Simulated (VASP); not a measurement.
# Tl2Te (Fm-3m) in VASP: further runs, part 2 of 2

VASP 6.6.1. The steps go on from the part before.

### Step 3. Single point, LDA

This run uses another cell than the first one, of 35.61 Å³/atom.

Input file INCAR:

```
  PREC = Accurate
  ENCUT = 500
  EDIFF = 1E-6
  ISMEAR = 0
  SIGMA = 0.05
  LREAL = False
  LASPH = True
  NELM = 120
  ALGO = Normal
  ISIF = 2
  LWAVE = False
  LCHARG = False
  GGA = CA
  NBANDS = 23
  GGA_COMPAT = False
```

Input file KPOINTS:

```
regular mesh
0
Gamma
  4 4 4
```

Input file POSCAR:

```
Tl2Te
1.0
    0.0000000000      3.7661441908      3.7661441908
    3.7661441908      0.0000000000      3.7661441908
    3.7661441908      3.7661441908      0.0000000000
Te Tl
1 2
Direct
    0.0000000000      0.0000000000      0.0000000000
    0.2500000000      0.2500000000      0.2500000000
    0.7500000000      0.7500000000      0.7500000000
```

Potentials or basis: VASP PAW LDA potentials, release 64 (Te, Tl_d).

The run is started by

```sh
$ cat potpaw_LDA.64/Te/POTCAR potpaw_LDA.64/Tl_d/POTCAR > POTCAR
$ mpirun -np 1 vasp_std > vasp.out
```

OUTCAR:

```text
PREC = Accurate
   ENCUT = 500
   EDIFF = 1E-6
   ISMEAR = 0
   LREAL = False
   LASPH = True
   NELM = 120
   ISIF = 2
   GGA = CA

 ion  position               nearest neighbor table
   1  0.000  0.000  0.000-   3 3.26   3 3.26   3 3.26   2 3.26   3 3.26   2 3.26   2 3.26   2 3.26

   2  0.250  0.250  0.250-   1 3.26   1 3.26   1 3.26   1 3.26   3 3.77   3 3.77   3 3.77   3 3.77
                             3 3.77   3 3.77
   3  0.750  0.750  0.750-   1 3.26   1 3.26   1 3.26   1 3.26   2 3.77   2 3.77   2 3.77   2 3.77
                             2 3.77   2 3.77

  LATTYP: Found a face centered cubic cell.
 ALAT       =     7.5322883816

  Lattice vectors:

 A1 = (   0.0000000000,   3.7661441908,   3.7661441908)
 A2 = (   3.7661441908,   0.0000000000,   3.7661441908)
 A3 = (   3.7661441908,   3.7661441908,   0.0000000000)

Analysis of symmetry for initial positions (statically):
=====================================================================
 Subroutine PRICEL returns:
 Original cell was already a primitive cell.

 Routine SETGRP: Setting up the symmetry group for a
[... 150 lines left out ...]
  free energy    TOTEN  =       -10.00225906 eV

  energy without entropy =      -10.00225906  energy(sigma->0) =      -10.00225906

 E-fermi :   4.7042     XC(G=0):  -9.1423

 val. band max:        4.4789822351   @ k =   0.5000   0.0000   0.0000
 cond. band min:       5.1491499781   @ k =   0.0000   0.0000   0.0000
 fundamental gap:      0.6701677430
 Fermi energy:         4.7042177646

 k-point     1 :       0.0000    0.0000    0.0000
  band No.  band energies     occupation
      1      -7.0576      2.00000
      2      -6.7874      2.00000
      3      -6.7874      2.00000
      4      -6.7415      2.00000
      5      -6.7415      2.00000
      6      -6.7415      2.00000
[... 197 lines left out ...]
     22      10.6907      0.00000
     23      11.8456      0.00000

------------------------ aborting loop because EDIFF is reached ----------------------------------------

  FORCE on cell =-STRESS in cart. coord.  units (eV):
  Direction    XX          YY          ZZ          XY          YZ          ZX
  --------------------------------------------------------------------------------------
  -------------------------------------------------------------------------------------
  Total        0.4592261      0.4592261      0.4592261      0.0000000      0.0000000     -0.0000000
  in kB        6.8867818      6.8867818      6.8867818      0.0000000      0.0000000     -0.0000000
  external PRESSURE =       6.8867818 kB  Pullay stress =       0.0000000 kB

 VOLUME and BASIS-vectors are now :
 -----------------------------------------------------------------------------
  energy-cutoff  :      500.00
  volume of cell :      106.84
      direct lattice vectors                 reciprocal lattice vectors
     0.000000000  3.766144191  3.766144191    -0.132761778  0.132761778  0.132761778
     3.766144191  0.000000000  3.766144191     0.132761778 -0.132761778  0.132761778
     3.766144191  3.766144191  0.000000000     0.132761778  0.132761778 -0.132761778

 POSITION                                       TOTAL-FORCE (eV/Angst)
 -----------------------------------------------------------------------------------
      0.00000      0.00000      0.00000        -0.000000     -0.000000     -0.000000
      1.88307      1.88307      1.88307         0.000000      0.000000      0.000000
      5.64922      5.64922      5.64922        -0.000000     -0.000000     -0.000000
 -----------------------------------------------------------------------------------
    total drift:                                0.000000     -0.000000      0.000000

  FREE ENERGIE OF THE ION-ELECTRON SYSTEM (eV)
  ---------------------------------------------------
  free  energy   TOTEN  =       -10.0022590618 eV

  energy  without entropy=      -10.0022590617  energy(sigma->0) =      -10.00225906
```

Wall time 46 s (1 thread of Intel Xeon 8481C, shared host); peak memory 0.19 GiB.

What came out:

| Property | Result |
| --- | --- |
| Free energy | -10.0023 eV |
| Pressure | 0.7 GPa |
| Band gap on the k mesh | 0.67 eV (least direct gap 1.43 eV) |

Caveat: spin-orbit coupling is left out, which moves the levels of the heavy elements.

### Step 4. Single point, LDA (36.41 Å³/atom)

This run uses another cell than the first one, of 36.41 Å³/atom.

Input file INCAR:

```
SYSTEM = Tl2Te
PREC = Accurate
ENCUT = 500
EDIFF = 1E-6
ISMEAR = 0
SIGMA = 0.02
LREAL = .False.
LASPH = .True.
NELM = 120
ALGO = Normal
ISIF = 2
LWAVE = .False.
LCHARG = .False.
GGA = CA
NBANDS = 23
GGA_COMPAT = .False.
```

Input file KPOINTS:

```
regular mesh
0
Gamma
  6 6 6
  0 0 0
```

Input file POSCAR:

```
Tl2Te
1.0
    0.0000000000      3.7942000000      3.7942000000
    3.7942000000      0.0000000000      3.7942000000
    3.7942000000      3.7942000000      0.0000000000
Te Tl
1 2
Direct
    0.0000000000      0.0000000000      0.0000000000
    0.2500000000      0.2500000000      0.2500000000
    0.7500000000      0.7500000000      0.7500000000
```

The run is started by

```sh
$ cat potpaw_LDA.64/Te/POTCAR potpaw_LDA.64/Tl_d/POTCAR > POTCAR
$ mpirun -np 1 vasp_std > vasp.out
```

Run time: 27 s. Hardware: 1 thread of Intel Xeon (Emerald Rapids), shared host; peak memory 0.21 GiB.

The run converged. Its results:

| Property | Result |
| --- | --- |
| Free energy | -10.0151 eV |
| Pressure | -0.3 GPa |
| Band gap on the k mesh | 0.43 eV |

Levels at points of the mesh, in eV from the valence-band top:
```csv
k point,band 12,band 13,band 14,band 15,band 16,band 17,band 18,band 19,band 20,band 21
"(0.00, 0.00, 0.00)",-5.40,-3.76,-1.75,-1.75,-1.75,0.58,0.58,0.58,4.56,4.56
"(0.50, 0.00, 0.00)",-6.82,-5.22,-2.33,-2.33,-0.18,1.38,1.38,3.22,3.74,4.64
"(0.50, 0.50, 0.00)",-6.97,-5.07,-3.23,-3.23,-0.35,0.94,3.94,3.94,4.84,4.84
```

Caveat: spin-orbit coupling is left out, which moves the levels of the heavy elements. A k mesh can miss the band edges.

### Step 5. The runs side by side

| cell | k mesh | smearing | gap on the mesh (eV) | pressure (GPa) |
| --- | --- | --- | --- | --- |
| a = 5.698 Å, angles 60.0°, 3 atoms | 4 × 4 × 4 | gaussian 0.05 eV | 0.49 | -3.3 |
| a = 5.326 Å, angles 60.0°, 3 atoms | 4 × 4 × 4 | gaussian 0.05 eV | 0.67 | 0.7 |
| a = 5.366 Å, angles 60.0°, 3 atoms | 6 × 6 × 6 | gaussian 0.02 eV | 0.43 | -0.3 |

Alike in all rows: task single point; level LDA; potentials or basis VASP PAW LDA potentials, release 64 (Te, Tl_d); no spin polarisation; cutoff (eV) 500.

Caveats: spin-orbit coupling is left out, which moves the levels of the heavy elements; the cell stands under tension (at least some runs).

Total energies depend on the potentials used, so only differences within one code and one set of settings carry meaning.
